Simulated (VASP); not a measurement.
# NaWF3 (Pm-3m) in VASP: single point with PBE

Aim: the single point of NaWF3 with PBE.

All numbers are computed with VASP 6.6.1; they aren't measurements. Logs are shortened: lines on timing, memory, paths and dates and some standing lists are left out, and cuts for length are marked.

## Step 1: The cell of the first run

Symmetry: Pm-3m, No. 221, cubic system. Conventional cell: a = 4.343 Å, b = 4.343 Å, c = 4.343 Å, α = 90.00°, β = 90.00°, γ = 90.00°. Within 2.9 Å of Na (site symmetry m-3m) lie 6 F at 2.17 Å. W (site symmetry m-3m) has 12 F at 3.07 Å and 8 Na at 3.76 Å within 4.0 Å. F (site symmetry 4/mmm) has 2 Na at 2.17 Å within 2.9 Å.

The cell was generated, and may not be a known phase.

## Step 2: Single point, PBE

INCAR reads:

```
PREC = Accurate
ENCUT = 600
EDIFF = 1E-6
ISMEAR = 0
SIGMA = 0.1
LREAL = F
LASPH = T
NELM = 120
ALGO = Normal
ISIF = 2
LWAVE = F
LCHARG = F
GGA = PE
NBANDS = 29
GGA_COMPAT = F
```

KPOINTS reads:

```
regular mesh
0
Gamma
  4 4 4
```

POSCAR reads:

```
NaWF3
1.0
    4.3432899400      0.0000000000      0.0000000000
    0.0000000000      4.3432899400      0.0000000000
    0.0000000000      0.0000000000      4.3432899400
Na W F
1 1 3
Direct
    0.0000000000      0.0000000000      0.0000000000
    0.5000000000      0.5000000000      0.5000000000
    0.5000000000      0.0000000000      0.0000000000
    0.0000000000      0.5000000000      0.0000000000
    0.0000000000      0.0000000000      0.5000000000
```

Potentials or basis: VASP PAW PBE potentials, release 64 (Na_pv, W_sv, F).

On the command line:

```console
> cat potpaw_PBE.64/Na_pv/POTCAR potpaw_PBE.64/W_sv/POTCAR potpaw_PBE.64/F/POTCAR > POTCAR
> mpirun -np 1 vasp_std > vasp.out
```

OUTCAR:

```text
PREC = Accurate
   ENCUT = 600
   EDIFF = 1E-6
   ISMEAR = 0
   LREAL = F
   LASPH = T
   NELM = 120
   ISIF = 2
   GGA = PE

 ion  position               nearest neighbor table
   1  0.000  0.000  0.000-   3 2.17   4 2.17   5 2.17   5 2.17   4 2.17   3 2.17
   2  0.500  0.500  0.500-
   3  0.500  0.000  0.000-   1 2.17   1 2.17
   4  0.000  0.500  0.000-   1 2.17   1 2.17
   5  0.000  0.000  0.500-   1 2.17   1 2.17

  LATTYP: Found a simple cubic cell.
 ALAT       =     4.3432899400

  Lattice vectors:

 A1 = (   4.3432899400,   0.0000000000,   0.0000000000)
 A2 = (   0.0000000000,   4.3432899400,   0.0000000000)
 A3 = (   0.0000000000,   0.0000000000,   4.3432899400)

Analysis of symmetry for initial positions (statically):
=====================================================================
 Subroutine PRICEL returns:
 Original cell was already a primitive cell.

 Routine SETGRP: Setting up the symmetry group for a
 simple cubic supercell.

 Subroutine GETGRP returns: Found 48 space group operations
 (whereof 48 operations were pure point group operations)
 out of a pool of 48 trial point group operations.

The static configuration has the point symmetry O_h .

Analysis of symmetry for dynamics (positions and initial velocities):
=====================================================================
 Subroutine PRICEL returns:
 Original cell was already a primitive cell.

 Routine SETGRP: Setting up the symmetry group for a
 simple cubic supercell.

 Subroutine GETGRP returns: Found 48 space group operations
 (whereof 48 operations were pure point group operations)
 out of a pool of 48 trial point group operations.

The dynamic configuration has the point symmetry O_h .

 Subroutine INISYM returns: Found 48 space group operations
 (whereof 48 operations are pure point group operations),
 and found     1 'primitive' translations

----------------------------------------------------------------------------------------

                                     Primitive cell

  volume of cell :      81.9325

  direct lattice vectors                    reciprocal lattice vectors
     4.343289940  0.000000000  0.000000000     0.230240213  0.000000000  0.000000000
     0.000000000  4.343289940  0.000000000     0.000000000  0.230240213  0.000000000
     0.000000000  0.000000000  4.343289940     0.000000000  0.000000000  0.230240213

  length of vectors
     4.343289940  4.343289940  4.343289940     0.230240213  0.230240213  0.230240213

  position of ions in fractional coordinates (direct lattice)
     0.000000000  0.000000000  0.000000000
     0.500000000  0.500000000  0.500000000
     0.500000000  0.000000000  0.000000000
     0.000000000  0.500000000  0.000000000
     0.000000000  0.000000000  0.500000000

  ion indices of the primitive-cell ions
   primitive index   ion index
                 1           1
                 2           2
                 3           3
                 4           4
                 5           5

----------------------------------------------------------------------------------------

 KPOINTS: regular mesh

Automatic generation of k-mesh.
 Grid dimensions read from file:
 generate k-points for:    4    4    4

 Generating k-lattice:

  Cartesian coordinates                     Fractional coordinates (reciprocal lattice)
     0.057560053  0.000000000  0.000000000     0.250000000  0.000000000  0.000000000
     0.000000000  0.057560053  0.000000000     0.000000000  0.250000000  0.000000000
     0.000000000  0.000000000  0.057560053     0.000000000  0.000000000  0.250000000

  Length of vectors
     0.057560053  0.057560053  0.057560053

  Shift w.r.t. Gamma in fractional coordinates (k-lattice)
     0.000000000  0.000000000  0.000000000

 Subroutine IBZKPT returns following result:
 ===========================================

 Found     10 irreducible k-points:

 Following reciprocal coordinates:
            Coordinates               Weight
  0.000000  0.000000  0.000000      1.000000
  0.250000  0.000000  0.000000      6.000000
  0.500000  0.000000  0.000000      3.000000
  0.250000  0.250000  0.000000     12.000000
  0.500000  0.250000  0.000000     12.000000
  0.500000  0.500000  0.000000      3.000000
  0.250000  0.250000  0.250000      8.000000
  0.500000  0.250000  0.250000     12.000000
  0.500000  0.500000  0.250000      6.000000
  0.500000  0.500000  0.500000      1.000000
   k-points           NKPTS =     10   k-points in BZ     NKDIM =     10   number of bands    NBANDS=     29
   number of dos      NEDOS =    301   number of ions     NIONS =      5
   total plane-waves  NPLWV =  46656
   dimension x,y,z NGX =    36 NGY =   36 NGZ =   36
   dimension x,y,z NGXF=    72 NGYF=   72 NGZF=   72
   ions per type =               1   1   3
   NGX,Y,Z   is equivalent  to a cutoff of  13.78, 13.78, 13.78 a.u.
   NGXF,Y,Z  is equivalent  to a cutoff of  27.56, 27.56, 27.56 a.u.
 SYSTEM =  unknown system
   PREC   = accura    normal or accurate (medium, high low for compatibility)
   ISTART =      0    job   : 0-new  1-cont  2-samecut
   ICHARG =      2    charge: 1-file 2-atom 10-const
   ISPIN  =      1    spin polarized calculation?
   LNONCOLLINEAR =      F non collinear calculations
   LSORBIT =      F    spin-orbit coupling
   LASPH  =      T    aspherical Exc in radial PAW
   ENCUT  =  600.0 eV  44.10 Ry    6.64 a.u.   8.67  8.67  8.67*2*pi/ulx,y,z
   NELM   =    120;   NELMIN=  2; NELMDL= -5     # of ELM steps
   EDIFF  = 0.1E-05   stopping-criterion for ELM
   LREAL  =      F    real-space projection
[... 7 lines left out ...]
   TEBEG  =    0.0;   TEEND  =   0.0 temperature during run
   PSTRESS=    0.0 pullay stress
   NELECT =      42.0000    total number of electrons
   NUPDOWN=      -1.0000    fix difference up-down
   EMIN   =  10.00;   EMAX   =-10.00  energy-range for DOS
   EFERMI =   0.00;   METHOD = LEGACY
   ISMEAR =     0;   SIGMA  =   0.10  broadening in eV -4-tet -1-fermi 0-gaus
   EFERMI_NEDOS =   21; number of points for ismear=-14 and -15
   IALGO  =     38    algorithm
   IMIX   =      4    mixing-type and parameters
     AMIX     =   0.40;   BMIX     =  1.00
     AMIX_MAG =   1.60;   BMIX_MAG =  1.00
  volume/ion in A,a.u.               =      16.39       110.58
  Fermi-wavevector in a.u.,A,eV,Ry     =   1.310205  2.475928 23.356250  1.716636
  Thomas-Fermi vector in A             =   2.440751
   LORBIT       =      0    0 simple, 1 ext, 2 COOP (PROOUT), +10 PAW based schemes
   GGA     = PE    functional components
   LHFCALC =     F    Hartree Fock is set to
   AEXX    =    0.0000 exact exchange contribution
   IVDW    =     0    specifies the selected vdW correction
   LEPSILON=     F    determine dielectric tensor
   LRPA    =     F    only Hartree local field effects (RPA)
 non-spin polarized calculation
 Gauss-broadening in eV      SIGMA  =   0.10
  energy-cutoff  :      600.00
  volume of cell :       81.93
 maximum number of plane-waves:      2800
 NGX is ok and might be reduce to    36

 number of electron      41.9999961 magnetization

 Free energy of the ion-electron system (eV)
  ---------------------------------------------------
  ext. energy  EPLUGINS =         0.00000000
  ---------------------------------------------------
  free energy    TOTEN  =       -20.96279520 eV

  energy without entropy =      -20.88507838  energy(sigma->0) =      -20.92393679

 E-fermi :   1.2429     XC(G=0):  -9.3490

 val. band max:        1.2310428158   @ k =   0.2500   0.0000   0.0000
 cond. band min:       1.2445823725   @ k =   0.2500   0.2500   0.0000
 fundamental gap:      0.0135395567
 Fermi energy:         1.2429439002

 k-point     1 :       0.0000    0.0000    0.0000
  band No.  band energies     occupation
      1     -74.1064      2.00000
      2     -38.1855      2.00000
      3     -38.1855      2.00000
      4     -38.1855      2.00000
      5     -20.7684      2.00000
      6     -20.4438      2.00000
[... 21 lines left out ...]
     28      10.0316      0.00000
     29      12.1884      0.00000

 k-point     2 :       0.2500    0.0000    0.0000
  band No.  band energies     occupation
      1     -74.1064      2.00000
      2     -38.1871      2.00000
      3     -38.1854      2.00000
      4     -38.1854      2.00000
      5     -20.7835      2.00000
      6     -20.5750      2.00000
[... 21 lines left out ...]
     28       9.8773      0.00000
     29      12.6634      0.00000

 k-point     3 :       0.5000    0.0000    0.0000
  band No.  band energies     occupation
      1     -74.1064      2.00000
      2     -38.1887      2.00000
      3     -38.1853      2.00000
      4     -38.1853      2.00000
      5     -20.8253      2.00000
      6     -20.6502      2.00000
[... 21 lines left out ...]
     28       9.7193      0.00000
     29      12.8870      0.00000

 k-point     4 :       0.2500    0.2500    0.0000
  band No.  band energies     occupation
      1     -74.1064      2.00000
      2     -38.1870      2.00000
      3     -38.1870      2.00000
      4     -38.1853      2.00000
      5     -20.7883      2.00000
      6     -20.6507      2.00000
[... 21 lines left out ...]
     28       9.8060      0.00000
     29      13.0145      0.00000

 k-point     5 :       0.5000    0.2500    0.0000
  band No.  band energies     occupation
      1     -74.1064      2.00000
      2     -38.1886      2.00000
      3     -38.1869      2.00000
      4     -38.1852      2.00000
      5     -20.8208      2.00000
      6     -20.7218      2.00000
[... 21 lines left out ...]
     28       9.7318      0.00000
     29      12.6696      0.00000

 k-point     6 :       0.5000    0.5000    0.0000
  band No.  band energies     occupation
      1     -74.1063      2.00000
      2     -38.1884      2.00000
      3     -38.1884      2.00000
      4     -38.1850      2.00000
      5     -20.8162      2.00000
      6     -20.8162      2.00000
[... 21 lines left out ...]
     28       9.7443      0.00000
     29      12.1091      0.00000

 k-point     7 :       0.2500    0.2500    0.2500
  band No.  band energies     occupation
      1     -74.1064      2.00000
      2     -38.1869      2.00000
      3     -38.1868      2.00000
      4     -38.1868      2.00000
      5     -20.7909      2.00000
      6     -20.6493      2.00000
[... 21 lines left out ...]
     28       8.1648      0.00000
     29      13.2698      0.00000

 k-point     8 :       0.5000    0.2500    0.2500
  band No.  band energies     occupation
      1     -74.1063      2.00000
      2     -38.1884      2.00000
      3     -38.1867      2.00000
      4     -38.1867      2.00000
      5     -20.8182      2.00000
      6     -20.7405      2.00000
[... 21 lines left out ...]
     28       8.5685      0.00000
     29      12.7380      0.00000

 k-point     9 :       0.5000    0.5000    0.2500
  band No.  band energies     occupation
      1     -74.1063      2.00000
      2     -38.1883      2.00000
      3     -38.1883      2.00000
      4     -38.1866      2.00000
      5     -20.8156      2.00000
      6     -20.8156      2.00000
[... 21 lines left out ...]
     28       8.6154      0.00000
     29      12.3117      0.00000

 k-point    10 :       0.5000    0.5000    0.5000
  band No.  band energies     occupation
      1     -74.1064      2.00000
      2     -38.1881      2.00000
      3     -38.1881      2.00000
      4     -38.1881      2.00000
      5     -20.8150      2.00000
      6     -20.8150      2.00000
[... 21 lines left out ...]
     28       7.7649      0.00000
     29      12.6400      0.00000

------------------------ aborting loop because EDIFF is reached ----------------------------------------

  FORCE on cell =-STRESS in cart. coord.  units (eV):
  Direction    XX          YY          ZZ          XY          YZ          ZX
  --------------------------------------------------------------------------------------
  -------------------------------------------------------------------------------------
  Total       -5.8893856     -5.8893856     -5.8893856     -0.0000000      0.0000000     -0.0000000
  in kB     -115.1659538   -115.1659538   -115.1659538     -0.0000000      0.0000000     -0.0000000
  external PRESSURE =    -115.1659538 kB  Pullay stress =       0.0000000 kB

 VOLUME and BASIS-vectors are now :
 -----------------------------------------------------------------------------
  energy-cutoff  :      600.00
  volume of cell :       81.93
      direct lattice vectors                 reciprocal lattice vectors
     4.343289940  0.000000000  0.000000000     0.230240213  0.000000000  0.000000000
     0.000000000  4.343289940  0.000000000     0.000000000  0.230240213  0.000000000
     0.000000000  0.000000000  4.343289940     0.000000000  0.000000000  0.230240213

 POSITION                                       TOTAL-FORCE (eV/Angst)
 -----------------------------------------------------------------------------------
      0.00000      0.00000      0.00000         0.000000      0.000000      0.000000
      2.17164      2.17164      2.17164         0.000000      0.000000      0.000000
      2.17164      0.00000      0.00000         0.000000      0.000000      0.000000
      0.00000      2.17164      0.00000         0.000000      0.000000      0.000000
      0.00000      0.00000      2.17164         0.000000      0.000000      0.000000
 -----------------------------------------------------------------------------------
    total drift:                                0.000000      0.000000     -0.000000

  FREE ENERGIE OF THE ION-ELECTRON SYSTEM (eV)
  ---------------------------------------------------
  free  energy   TOTEN  =       -20.9627952031 eV

  energy  without entropy=      -20.8850783755  energy(sigma->0) =      -20.92393679
```

Wall time 41 s (1 thread of Intel Xeon 8481C, shared host); peak memory 0.21 GiB.

Results:

- Free energy: -20.9628 eV
- Pressure: -11.5 GPa
- Band gap on the k mesh: zero (bands 21 and 22 overlap by 0.76 eV)

Levels at points of the mesh, in eV from the Fermi level:
```
           k point  band 19  band 20  band 21  band 22  band 23  band 24
(0.00, 0.00, 0.00)    -2.70    -1.27    -0.68    -0.68    -0.03    -0.03
(0.50, 0.00, 0.00)    -2.83    -0.26    -0.07     0.00     0.43     0.43
(0.50, 0.50, 0.00)    -2.83    -0.13     0.01     0.36     0.41     0.41
(0.50, 0.50, 0.50)    -2.74    -0.27    -0.27    -0.27     0.22     0.22
```

Caveat: the k points lie up to 0.36 Å⁻¹ apart, too coarse for converged energies and pressures of a metal; spin-orbit coupling is left out, which moves the levels of the heavy elements.
